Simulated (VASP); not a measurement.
# Ni (Fm-3m) in VASP: single point with LDA

Aim: the single point of Ni with LDA.

Program: VASP 6.6.1. These are calculated values, not measurements. Logs are shortened: lines on timing, memory, paths and dates and some standing lists are left out, and cuts for length are marked.

## Step 1: The cell of the first run

Symmetry: Fm-3m, No. 225, cubic system. Conventional cell: a = 3.527 Å, b = 3.527 Å, c = 3.527 Å, α = 90.00°, β = 90.00°, γ = 90.00°. Ni (site symmetry m-3m) has 12 Ni at 2.49 Å within 3.3 Å.

## Step 2: Single point, LDA, collinear spin, ferromagnetic start

File INCAR:

```
SYSTEM = Ni
PREC = Accurate ; ENCUT = 520
EDIFF = 1E-6 ; ISMEAR = -1
SIGMA = 0.05 ; LREAL = .False.
LASPH = .True. ; NELM = 150
ALGO = Normal ; ISIF = 2
LWAVE = .False. ; LCHARG = .False.
ISPIN = 2 ; MAGMOM = 0.2 0.2
LORBIT = 11 ; LMAXMIX = 4
NBANDS = 21 ; ISYM = 0
```

File KPOINTS:

```
regular mesh
0
Gamma
  7 14 14
  0 0 0
```

File POSCAR:

```
Ni
1.0
    0.0000000000      3.5270600000      3.5270600000
    1.7635300000      0.0000000000      1.7635300000
    1.7635300000      1.7635300000      0.0000000000
Ni
2
Direct
    0.0000000000      0.0000000000      0.0000000000
    0.5000000000      0.0000000000      0.0000000000
```

Potentials or basis: VASP PAW LDA potentials, release 64 (Ni).

On the command line:

```
$ cat potpaw_LDA.64/Ni/POTCAR > POTCAR
$ mpirun -np 1 vasp_std > vasp.out
```

OUTCAR:

```text
SYSTEM = Ni
   PREC = Accurate
   ENCUT = 520
   EDIFF = 1E-6
   ISMEAR = -1
   LREAL = .False.
   LASPH = .True.
   NELM = 150
   ISIF = 2
   ISPIN = 2
   LORBIT = 11
   ISYM = 0

 ion  position               nearest neighbor table
   1  0.000  0.000  0.000-   2 2.49   2 2.49   2 2.49   2 2.49   2 2.49   2 2.49
   2  0.500  0.000  0.000-   1 2.49   1 2.49   1 2.49   1 2.49   1 2.49   1 2.49

IMPORTANT INFORMATION: All symmetrisations will be switched off!
NOSYMM: (Re-)initialisation of all symmetry stuff for point group C_1.

----------------------------------------------------------------------------------------

                                     Primitive cell

  volume of cell :      21.9386

  direct lattice vectors                    reciprocal lattice vectors
     0.000000000  3.527060000  3.527060000    -0.141761127  0.141761127  0.141761127
     1.763530000  0.000000000  1.763530000     0.283522254 -0.283522254  0.283522254
     1.763530000  1.763530000  0.000000000     0.283522254  0.283522254 -0.283522254

  length of vectors
     4.988016087  2.494008044  2.494008044     0.245537474  0.491074948  0.491074948

  position of ions in fractional coordinates (direct lattice)
     0.000000000  0.000000000  0.000000000
     0.500000000  0.000000000  0.000000000

  ion indices of the primitive-cell ions
   primitive index   ion index
                 1           1
                 2           2

----------------------------------------------------------------------------------------

 KPOINTS: regular mesh

Automatic generation of k-mesh.
 Grid dimensions read from file:
 generate k-points for:    7   14   14

 Generating k-lattice:

  Cartesian coordinates                     Fractional coordinates (reciprocal lattice)
    -0.020251590  0.020251590  0.020251590     0.142857143  0.000000000  0.000000000
     0.020251590 -0.020251590  0.020251590     0.000000000  0.071428571  0.000000000
     0.020251590  0.020251590 -0.020251590     0.000000000  0.000000000  0.071428571

  Length of vectors
     0.035076782  0.035076782  0.035076782

  Shift w.r.t. Gamma in fractional coordinates (k-lattice)
     0.000000000  0.000000000  0.000000000

 -----------------------------------------------------------------------------
|                                                                             |
|           W    W    AA    RRRRR   N    N  II  N    N   GGGG   !!!           |
|           W    W   A  A   R    R  NN   N  II  NN   N  G    G  !!!           |
|           W    W  A    A  R    R  N N  N  II  N N  N  G       !!!           |
|           W WW W  AAAAAA  RRRRR   N  N N  II  N  N N  G  GGG   !            |
|           WW  WW  A    A  R   R   N   NN  II  N   NN  G    G                |
|           W    W  A    A  R    R  N    N  II  N    N   GGGG   !!!           |
|                                                                             |
|     Your reciprocal lattice and k-lattice belong to different lattice       |
|     classes:                                                                |
|                                                                             |
|        The reciprocal lattice is rhombohedral (trigonal),                   |
|        whereas your k-lattice is body-centered cubic.                       |
|                                                                             |
|     Results are often still useful ...                                      |
|                                                                             |
 -----------------------------------------------------------------------------

 Subroutine IBZKPT returns following result:
 ===========================================

 Found    688 irreducible k-points:

 Following reciprocal coordinates:
            Coordinates               Weight
  0.000000  0.000000  0.000000      1.000000
  0.142857  0.000000  0.000000      2.000000
  0.285714  0.000000  0.000000      2.000000
  0.428571  0.000000  0.000000      2.000000
  0.000000  0.071429  0.000000      2.000000
  0.000000  0.000000 -0.071429      2.000000
[... 16 lines left out ...]
 -0.142857  0.071429  0.000000      2.000000
  0.142857  0.000000 -0.071429      2.000000
 [... further k-points ...]
   k-points           NKPTS =    688   k-points in BZ     NKDIM =    688   number of bands    NBANDS=     21
   number of dos      NEDOS =    301   number of ions     NIONS =      2
   total plane-waves  NPLWV =  16000
   dimension x,y,z NGX =    40 NGY =   20 NGZ =   20
   dimension x,y,z NGXF=    80 NGYF=   40 NGZF=   40
   ions per type =               2
   NGX,Y,Z   is equivalent  to a cutoff of  13.33, 13.33, 13.33 a.u.
   NGXF,Y,Z  is equivalent  to a cutoff of  26.66, 26.66, 26.66 a.u.
 SYSTEM =  Ni
   PREC   = accura    normal or accurate (medium, high low for compatibility)
   ISTART =      0    job   : 0-new  1-cont  2-samecut
   ICHARG =      2    charge: 1-file 2-atom 10-const
   ISPIN  =      2    spin polarized calculation?
   LNONCOLLINEAR =      F non collinear calculations
   LSORBIT =      F    spin-orbit coupling
   LASPH  =      T    aspherical Exc in radial PAW
   ENCUT  =  520.0 eV  38.22 Ry    6.18 a.u.   9.27  4.64  4.64*2*pi/ulx,y,z
   NELM   =    150;   NELMIN=  2; NELMDL= -5     # of ELM steps
   EDIFF  = 0.1E-05   stopping-criterion for ELM
   LREAL  =      F    real-space projection
   EDIFFG = 0.1E-04   stopping-criterion for IOM
   NSW    =      0    number of steps for IOM
   IBRION =     -1    ionic relax: 0-MD 1-quasi-New 2-CG
   NFREE  =      0    steps in history (QN), initial steepest desc. (CG)
   ISIF   =      2    stress and relaxation
   ISYM   =      0    0-nonsym 1-usesym 2-fastsym
   POTIM  = 0.5000    time-step for ionic-motion
   TEBEG  =    0.0;   TEEND  =   0.0 temperature during run
   PSTRESS=    0.0 pullay stress
   NELECT =      20.0000    total number of electrons
   NUPDOWN=      -1.0000    fix difference up-down
   EMIN   =  10.00;   EMAX   =-10.00  energy-range for DOS
   EFERMI =   0.00;   METHOD = LEGACY
   ISMEAR =    -1;   SIGMA  =   0.05  broadening in eV -4-tet -1-fermi 0-gaus
   EFERMI_NEDOS =   21; number of points for ismear=-14 and -15
   IALGO  =     38    algorithm
   IMIX   =      4    mixing-type and parameters
     AMIX     =   0.40;   BMIX     =  1.00
     AMIX_MAG =   1.60;   BMIX_MAG =  1.00
  volume/ion in A,a.u.               =      10.97        74.02
  Fermi-wavevector in a.u.,A,eV,Ry     =   1.587384  2.999721 34.283794  2.519788
  Thomas-Fermi vector in A             =   2.686550
   LORBIT       =     11    0 simple, 1 ext, 2 COOP (PROOUT), +10 PAW based schemes
   GGA     = CA    functional components
   LHFCALC =     F    Hartree Fock is set to
   AEXX    =    0.0000 exact exchange contribution
   IVDW    =     0    specifies the selected vdW correction
   LEPSILON=     F    determine dielectric tensor
   LRPA    =     F    only Hartree local field effects (RPA)
 spin polarized calculation
  energy-cutoff  :      520.00
  volume of cell :       21.94
 maximum number of plane-waves:       609
 NGX is ok and might be reduce to    40

 number of electron      20.0000020 magnetization       1.1072662

 Free energy of the ion-electron system (eV)
  ---------------------------------------------------
  ext. energy  EPLUGINS =         0.00000000
  ---------------------------------------------------
  free energy    TOTEN  =       -13.05369954 eV

  energy without entropy =      -13.02059988  energy(sigma->0) =      -13.03714971

 E-fermi :   8.8974     XC(G=0): -13.5636

 val. band max:        8.8832990469   @ k =   0.0000  -0.2143  -0.3571
 cond. band min:       8.9072681307   @ k =  -0.2857  -0.0714   0.0714
 fundamental gap:      0.0239690839
 Fermi energy:         8.8973516875

 spin component 1

 k-point     1 :       0.0000    0.0000    0.0000
  band No.  band energies     occupation
      1      -0.0125      1.00000
      2       4.1839      1.00000
      3       6.6053      1.00000
      4       6.6053      1.00000
      5       6.6081      1.00000
      6       6.6081      1.00000
[... 13 lines left out ...]
     20      36.3484      0.00000
     21      36.3505      0.00000

 k-point     2 :       0.1429    0.0000    0.0000
  band No.  band energies     occupation
      1       0.1857      1.00000
      2       4.0904      1.00000
      3       6.5572      1.00000
      4       6.6348      1.00000
      5       6.6348      1.00000
      6       6.6520      1.00000
[... 13 lines left out ...]
     20      35.8635      0.00000
     21      36.6639      0.00000

 k-point     3 :       0.2857    0.0000    0.0000
  band No.  band energies     occupation
      1       0.7655      1.00000
      2       3.6681      1.00000
      3       6.4293      1.00000
      4       6.7121      1.00000
      5       6.7121      1.00000
      6       6.7549      1.00000
[... 13 lines left out ...]
     20      35.0931      0.00000
     21      37.5671      0.00000
[... 457 lines left out ...]
 k-point    23 :      -0.1429    0.0714    0.0000
  band No.  band energies     occupation
      1       0.5112      1.00000
      2       4.1220      1.00000
      3       6.4656      1.00000
      4       6.5734      1.00000
      5       6.7161      1.00000
      6       6.7345      1.00000
[... 13 lines left out ...]
     20      37.0673      0.00000
     21      37.9832      0.00000

 k-point    24 :       0.1429    0.0000   -0.0714
  band No.  band energies     occupation
      1       0.5112      1.00000
      2       4.1220      1.00000
      3       6.4656      1.00000
      4       6.5734      1.00000
      5       6.7161      1.00000
      6       6.7345      1.00000
[... 13 lines left out ...]
     20      37.0673      0.00000
     21      37.9832      0.00000

 [... further k-points ...]

 spin component 2

 k-point     1 :       0.0000    0.0000    0.0000
  band No.  band energies     occupation
      1       0.0180      1.00000
      2       4.5323      1.00000
      3       7.1171      1.00000
      4       7.1171      1.00000
      5       7.1777      1.00000
      6       7.1777      1.00000
[... 13 lines left out ...]
     20      36.3564      0.00000
     21      36.4608      0.00000

 k-point     2 :       0.1429    0.0000    0.0000
  band No.  band energies     occupation
      1       0.2164      1.00000
      2       4.3973      1.00000
      3       7.1221      1.00000
      4       7.1494      1.00000
      5       7.1494      1.00000
      6       7.2230      1.00000
[... 13 lines left out ...]
     20      35.9294      0.00000
     21      36.7685      0.00000

 k-point     3 :       0.2857    0.0000    0.0000
  band No.  band energies     occupation
      1       0.7978      1.00000
      2       3.8499      1.00000
      3       6.9797      1.00000
      4       7.1547      1.00000
      5       7.2355      1.00000
      6       7.2355      1.00000
[... 13 lines left out ...]
     20      35.1881      0.00000
     21      37.6604      0.00000
[... 457 lines left out ...]
 k-point    23 :      -0.1429    0.0714    0.0000
  band No.  band energies     occupation
      1       0.5425      1.00000
      2       4.3997      1.00000
      3       7.0236      1.00000
      4       7.0584      1.00000
      5       7.2582      1.00000
      6       7.2900      1.00000
[... 13 lines left out ...]
     20      37.1103      0.00000
     21      38.0597      0.00000

 k-point    24 :       0.1429    0.0000   -0.0714
  band No.  band energies     occupation
      1       0.5425      1.00000
      2       4.3997      1.00000
      3       7.0236      1.00000
      4       7.0584      1.00000
      5       7.2582      1.00000
      6       7.2900      1.00000
[... 13 lines left out ...]
     20      37.1103      0.00000
     21      38.0597      0.00000

 [... further k-points ...]
[... 5 lines left out ...]
  --------------------------------------------------------------------------------------
  -------------------------------------------------------------------------------------
  Total       -2.5187693     -2.5187683     -2.5187690      0.0000052     -0.0000129      0.0000057
  in kB     -183.9460365   -183.9459605   -183.9460086      0.0003769     -0.0009396      0.0004181
  external PRESSURE =    -183.9460019 kB  Pullay stress =       0.0000000 kB

 VOLUME and BASIS-vectors are now :
 -----------------------------------------------------------------------------
  energy-cutoff  :      520.00
  volume of cell :       21.94
      direct lattice vectors                 reciprocal lattice vectors
     0.000000000  3.527060000  3.527060000    -0.141761127  0.141761127  0.141761127
     1.763530000  0.000000000  1.763530000     0.283522254 -0.283522254  0.283522254
     1.763530000  1.763530000  0.000000000     0.283522254  0.283522254 -0.283522254

 POSITION                                       TOTAL-FORCE (eV/Angst)
 -----------------------------------------------------------------------------------
      0.00000      0.00000      0.00000         0.000000     -0.000000     -0.000000
      0.00000      1.76353      1.76353        -0.000000      0.000000      0.000000
 -----------------------------------------------------------------------------------
    total drift:                                0.000000      0.000000     -0.000000

  FREE ENERGIE OF THE ION-ELECTRON SYSTEM (eV)
  ---------------------------------------------------
  free  energy   TOTEN  =       -13.0536995444 eV

  energy  without entropy=      -13.0205998829  energy(sigma->0) =      -13.03714971

 total charge

# of ion       s       p       d       tot
------------------------------------------
    1        0.495   0.488   8.323   9.306
    2        0.495   0.488   8.323   9.306
--------------------------------------------------
tot          0.989   0.976  16.647  18.612

 magnetization (x)

# of ion       s       p       d       tot
------------------------------------------
    1       -0.006  -0.019   0.585   0.560
    2       -0.006  -0.019   0.585   0.560
--------------------------------------------------
tot         -0.013  -0.038   1.171   1.120
```

It took 16 min on 1 thread of Intel Xeon 8259CL, shared host; peak memory 0.5 GiB.

What came out:

- Free energy: -13.0537 eV
- Pressure: -18.4 GPa
- Net moment: 1.11 μB per cell
- Site moments: Ni +0.56 μB
- Valence electrons inside the program's atomic spheres: Ni 9.31

Caveat: the cell stands under tension.
